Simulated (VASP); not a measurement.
# Co (P6_3/mmc) in VASP: single point with PBE

Aim: the single point of Co with PBE.

Program: VASP 6.6.1. These are calculated values, not measurements. Logs are shortened: lines on timing, memory, paths and dates and some standing lists are left out, and cuts for length are marked.

## (1) The cell of the first run

Symmetry: P6_3/mmc, No. 194, hexagonal system. The conventional cell has a = 2.443 Å, b = 2.443 Å, c = 3.965 Å, α = 90.00°, β = 90.00°, γ = 120.00°. Co (site symmetry -6m2) has 12 Co at 2.43 to 2.44 Å within 3.2 Å.

## (2) Single point, PBE, collinear spin, ferromagnetic start

INCAR reads:

```
SYSTEM = Co
  PREC = Accurate
  ENCUT = 690
  EDIFF = 1E-6
  ISMEAR = 0
  SIGMA = 0.1
  LREAL = .FALSE.
  LASPH = .TRUE.
  NELM = 200
  ALGO = Normal
  ISIF = 2
  LWAVE = .FALSE.
  LCHARG = .FALSE.
  ISPIN = 2
  MAGMOM = 2.5 2.5
  LORBIT = 11
  LMAXMIX = 4
  GGA = PE
  NBANDS = 28
  GGA_COMPAT = .FALSE.
```

KPOINTS reads:

```
Automatic mesh
0
G
  13 13 7
  0 0 0
```

POSCAR reads:

```
Co
1.0
    2.4430791226      0.0000000000      0.0000000000
   -1.2215395613      2.1157685861      0.0000000000
    0.0000000000      0.0000000000      3.9654972166
Co
2
Direct
    0.3333333333      0.6666666667      0.2500000000
    0.6666666667      0.3333333333      0.7500000000
```

Potentials or basis: VASP PAW PBE potentials, release 64 (Co_sv).

Started as:

```
$ cat potpaw_PBE.64/Co_sv/POTCAR > POTCAR
$ mpirun -np 1 vasp_std > vasp.out
```

OUTCAR:

```text
SYSTEM = Co
   PREC = Accurate
   ENCUT = 690
   EDIFF = 1E-6
   ISMEAR = 0
   LREAL = .FALSE.
   LASPH = .TRUE.
   NELM = 200
   ISIF = 2
   ISPIN = 2
   LORBIT = 11
   GGA = PE

 ion  position               nearest neighbor table
   1  0.333  0.667  0.250-   2 2.43   2 2.43   2 2.43   2 2.43   2 2.43   2 2.43
   2  0.667  0.333  0.750-   1 2.43   1 2.43   1 2.43   1 2.43   1 2.43   1 2.43

  LATTYP: Found a hexagonal cell.
 ALAT       =     2.4430791226
 C/A-ratio  =     1.6231554598

  Lattice vectors:

 A1 = (   2.4430791226,   0.0000000000,   0.0000000000)
 A2 = (  -1.2215395613,   2.1157685861,   0.0000000000)
 A3 = (   0.0000000000,   0.0000000000,   3.9654972166)

Analysis of symmetry for initial positions (statically):
=====================================================================
 Subroutine PRICEL returns:
 Original cell was already a primitive cell.

 Routine SETGRP: Setting up the symmetry group for a
 hexagonal supercell.

 Subroutine GETGRP returns: Found 24 space group operations
 (whereof 12 operations were pure point group operations)
 out of a pool of 24 trial point group operations.

The static configuration has the point symmetry D_3d.
 The point group associated with its full space group is D_6h.

Analysis of symmetry for dynamics (positions and initial velocities):
=====================================================================
 Subroutine PRICEL returns:
 Original cell was already a primitive cell.

 Routine SETGRP: Setting up the symmetry group for a
 hexagonal supercell.

 Subroutine GETGRP returns: Found 24 space group operations
 (whereof 12 operations were pure point group operations)
 out of a pool of 24 trial point group operations.

The dynamic configuration has the point symmetry D_3d.
 The point group associated with its full space group is D_6h.

Analysis of structural, dynamic, and magnetic symmetry:
=====================================================================
 Subroutine PRICEL returns:
 Original cell was already a primitive cell.

 Routine SETGRP: Setting up the symmetry group for a
 hexagonal supercell.

 Subroutine GETGRP returns: Found 24 space group operations
 (whereof 12 operations were pure point group operations)
 out of a pool of 24 trial point group operations.

The overall configuration has the point symmetry D_3d.
 The point group associated with its full space group is D_6h.

 Subroutine INISYM returns: Found 24 space group operations
 (whereof 12 operations are pure point group operations),
 and found     1 'primitive' translations

----------------------------------------------------------------------------------------

                                     Primitive cell

  volume of cell :      20.4976

  direct lattice vectors                    reciprocal lattice vectors
     2.443079123  0.000000000  0.000000000     0.409319531  0.236320741  0.000000000
    -1.221539561  2.115768586  0.000000000     0.000000000  0.472641482  0.000000000
     0.000000000  0.000000000  3.965497217     0.000000000  0.000000000  0.252175186

  length of vectors
     2.443079123  2.443079125  3.965497217     0.472641482  0.472641482  0.252175186

  position of ions in fractional coordinates (direct lattice)
     0.333333333  0.666666667  0.250000000
     0.666666667  0.333333333  0.750000000

  ion indices of the primitive-cell ions
   primitive index   ion index
                 1           1
                 2           2

----------------------------------------------------------------------------------------

 KPOINTS: Automatic mesh

Automatic generation of k-mesh.
 Grid dimensions read from file:
 generate k-points for:   13   13    7

 Generating k-lattice:

  Cartesian coordinates                     Fractional coordinates (reciprocal lattice)
     0.031486118  0.018178519  0.000000000     0.076923077  0.000000000  0.000000000
     0.000000000  0.036357037  0.000000000     0.000000000  0.076923077  0.000000000
     0.000000000  0.000000000  0.036025027     0.000000000  0.000000000  0.142857143

  Length of vectors
     0.036357037  0.036357037  0.036025027

  Shift w.r.t. Gamma in fractional coordinates (k-lattice)
     0.000000000  0.000000000  0.000000000

 Subroutine IBZKPT returns following result:
 ===========================================

 Found     84 irreducible k-points:

 Following reciprocal coordinates:
            Coordinates               Weight
  0.000000  0.000000  0.000000      1.000000
  0.076923  0.000000  0.000000      6.000000
  0.153846 -0.000000  0.000000      6.000000
  0.230769  0.000000  0.000000      6.000000
  0.307692 -0.000000  0.000000      6.000000
  0.384615  0.000000  0.000000      6.000000
[... 16 lines left out ...]
  0.076923  0.000000  0.142857     12.000000
  0.153846 -0.000000  0.142857     12.000000
 [... further k-points ...]
   k-points           NKPTS =     84   k-points in BZ     NKDIM =     84   number of bands    NBANDS=     28
   number of dos      NEDOS =    301   number of ions     NIONS =      2
   total plane-waves  NPLWV =  20736
   dimension x,y,z NGX =    24 NGY =   24 NGZ =   36
   dimension x,y,z NGXF=    48 NGYF=   48 NGZF=   72
   ions per type =               2
   NGX,Y,Z   is equivalent  to a cutoff of  16.33, 16.33, 15.09 a.u.
   NGXF,Y,Z  is equivalent  to a cutoff of  32.66, 32.66, 30.18 a.u.
 SYSTEM =  Co
   PREC   = accura    normal or accurate (medium, high low for compatibility)
   ISTART =      0    job   : 0-new  1-cont  2-samecut
   ICHARG =      2    charge: 1-file 2-atom 10-const
   ISPIN  =      2    spin polarized calculation?
   LNONCOLLINEAR =      F non collinear calculations
   LSORBIT =      F    spin-orbit coupling
   LASPH  =      T    aspherical Exc in radial PAW
   ENCUT  =  690.0 eV  50.71 Ry    7.12 a.u.   5.23  5.23  8.49*2*pi/ulx,y,z
   NELM   =    200;   NELMIN=  2; NELMDL= -5     # of ELM steps
   EDIFF  = 0.1E-05   stopping-criterion for ELM
   LREAL  =      F    real-space projection
   EDIFFG = 0.1E-04   stopping-criterion for IOM
   NSW    =      0    number of steps for IOM
   IBRION =     -1    ionic relax: 0-MD 1-quasi-New 2-CG
   NFREE  =      0    steps in history (QN), initial steepest desc. (CG)
   ISIF   =      2    stress and relaxation
   ISYM   =      2    0-nonsym 1-usesym 2-fastsym
   POTIM  = 0.5000    time-step for ionic-motion
   TEBEG  =    0.0;   TEEND  =   0.0 temperature during run
   PSTRESS=    0.0 pullay stress
   NELECT =      34.0000    total number of electrons
   NUPDOWN=      -1.0000    fix difference up-down
   EMIN   =  10.00;   EMAX   =-10.00  energy-range for DOS
   EFERMI =   0.00;   METHOD = LEGACY
   ISMEAR =     0;   SIGMA  =   0.10  broadening in eV -4-tet -1-fermi 0-gaus
   EFERMI_NEDOS =   21; number of points for ismear=-14 and -15
   IALGO  =     38    algorithm
   IMIX   =      4    mixing-type and parameters
     AMIX     =   0.40;   BMIX     =  1.00
     AMIX_MAG =   1.60;   BMIX_MAG =  1.00
  volume/ion in A,a.u.               =      10.25        69.16
  Fermi-wavevector in a.u.,A,eV,Ry     =   1.937909  3.662117 51.096555  3.755491
  Thomas-Fermi vector in A             =   2.968387
   LORBIT       =     11    0 simple, 1 ext, 2 COOP (PROOUT), +10 PAW based schemes
   GGA     = PE    functional components
   LHFCALC =     F    Hartree Fock is set to
   AEXX    =    0.0000 exact exchange contribution
   IVDW    =     0    specifies the selected vdW correction
   LEPSILON=     F    determine dielectric tensor
   LRPA    =     F    only Hartree local field effects (RPA)
 spin polarized calculation
 Gauss-broadening in eV      SIGMA  =   0.10
  energy-cutoff  :      690.00
  volume of cell :       20.50
 maximum number of plane-waves:       855
 NGX is ok and might be reduce to    24

 number of electron      33.9999994 magnetization       3.1471623

 Free energy of the ion-electron system (eV)
  ---------------------------------------------------
  ext. energy  EPLUGINS =         0.00000000
  ---------------------------------------------------
  free energy    TOTEN  =       -14.20256306 eV

  energy without entropy =      -14.19336023  energy(sigma->0) =      -14.19796165

 E-fermi :  12.9230     XC(G=0): -14.2674

 val. band max:       12.9200237360   @ k =   0.3077   0.0769   0.4286
 cond. band min:      12.9274663024   @ k =   0.3077  -0.0000   0.4286
 fundamental gap:      0.0074425664
 Fermi energy:        12.9230115379

 spin component 1

 k-point     1 :       0.0000    0.0000    0.0000
  band No.  band energies     occupation
      1     -83.1733      1.00000
      2     -83.1018      1.00000
      3     -46.5955      1.00000
      4     -46.2521      1.00000
      5     -46.2521      1.00000
      6     -46.1975      1.00000
[... 20 lines left out ...]
     27      39.6493      0.00000
     28      39.6493      0.00000
[... 683 lines left out ...]
 k-point    24 :       0.1538   -0.0000    0.1429
  band No.  band energies     occupation
      1     -83.1568      1.00000
      2     -83.0989      1.00000
      3     -46.5514      1.00000
      4     -46.3103      1.00000
      5     -46.2733      1.00000
      6     -46.2690      1.00000
[... 20 lines left out ...]
     27      40.4346      0.00000
     28      41.4232      0.00000

 [... further k-points ...]

 spin component 2

 k-point     1 :       0.0000    0.0000    0.0000
  band No.  band energies     occupation
      1     -81.1528      1.00000
      2     -81.0762      1.00000
      3     -44.6447      1.00000
      4     -44.2771      1.00000
      5     -44.2771      1.00000
      6     -44.2166      1.00000
[... 20 lines left out ...]
     27      39.9839      0.00000
     28      39.9839      0.00000
[... 683 lines left out ...]
 k-point    24 :       0.1538   -0.0000    0.1429
  band No.  band energies     occupation
      1     -81.1351      1.00000
      2     -81.0731      1.00000
      3     -44.5967      1.00000
      4     -44.3404      1.00000
      5     -44.3000      1.00000
      6     -44.2955      1.00000
[... 20 lines left out ...]
     27      40.5758      0.00000
     28      41.6781      0.00000

 [... further k-points ...]

------------------------ aborting loop because EDIFF is reached ----------------------------------------

  FORCE on cell =-STRESS in cart. coord.  units (eV):
  Direction    XX          YY          ZZ          XY          YZ          ZX
  --------------------------------------------------------------------------------------
  -------------------------------------------------------------------------------------
  Total        1.7032681      1.7032681      1.4358628      0.0000000      0.0000000     -0.0000000
  in kB      133.1343921    133.1343924    112.2329021      0.0000000      0.0000000     -0.0000000
  external PRESSURE =     126.1672289 kB  Pullay stress =       0.0000000 kB

 VOLUME and BASIS-vectors are now :
 -----------------------------------------------------------------------------
  energy-cutoff  :      690.00
  volume of cell :       20.50
      direct lattice vectors                 reciprocal lattice vectors
     2.443079123  0.000000000  0.000000000     0.409319531  0.236320741  0.000000000
    -1.221539561  2.115768586  0.000000000     0.000000000  0.472641482  0.000000000
     0.000000000  0.000000000  3.965497217     0.000000000  0.000000000  0.252175186

 POSITION                                       TOTAL-FORCE (eV/Angst)
 -----------------------------------------------------------------------------------
     -0.00000      1.41051      0.99137         0.000000     -0.000000      0.000000
      1.22154      0.70526      2.97412        -0.000000      0.000000      0.000000
 -----------------------------------------------------------------------------------
    total drift:                               -0.000000      0.000000     -0.000000

  FREE ENERGIE OF THE ION-ELECTRON SYSTEM (eV)
  ---------------------------------------------------
  free  energy   TOTEN  =       -14.2025630637 eV

  energy  without entropy=      -14.1933602281  energy(sigma->0) =      -14.19796165

 total charge

# of ion       s       p       d       tot
------------------------------------------
    1        2.258   6.136   6.709  15.103
    2        2.258   6.136   6.709  15.103
--------------------------------------------------
tot          4.516  12.271  13.418  30.205

 magnetization (x)

# of ion       s       p       d       tot
------------------------------------------
    1       -0.005  -0.015   1.662   1.642
    2       -0.005  -0.015   1.662   1.642
--------------------------------------------------
tot         -0.010  -0.031   3.324   3.283
```

Run time: 1.8 min. Hardware: 1 thread of Intel Xeon Platinum 8488C (Sapphire Rapids), shared host; peak memory 0.23 GiB.

What came out:

| Quantity | Value |
| --- | --- |
| Free energy | -14.2026 eV |
| Pressure | 12.6 GPa |
| Net moment | 3.15 μB per cell |
| Site moments | Co +1.64 μB |
| Valence electrons inside the program's atomic spheres | Co 15.10 |

Stress tensor (GPa, compression positive):
```
13.31  0.00  0.00
 0.00 13.31  0.00
 0.00  0.00 11.22
```

Caveat: the cell stands under pressure.
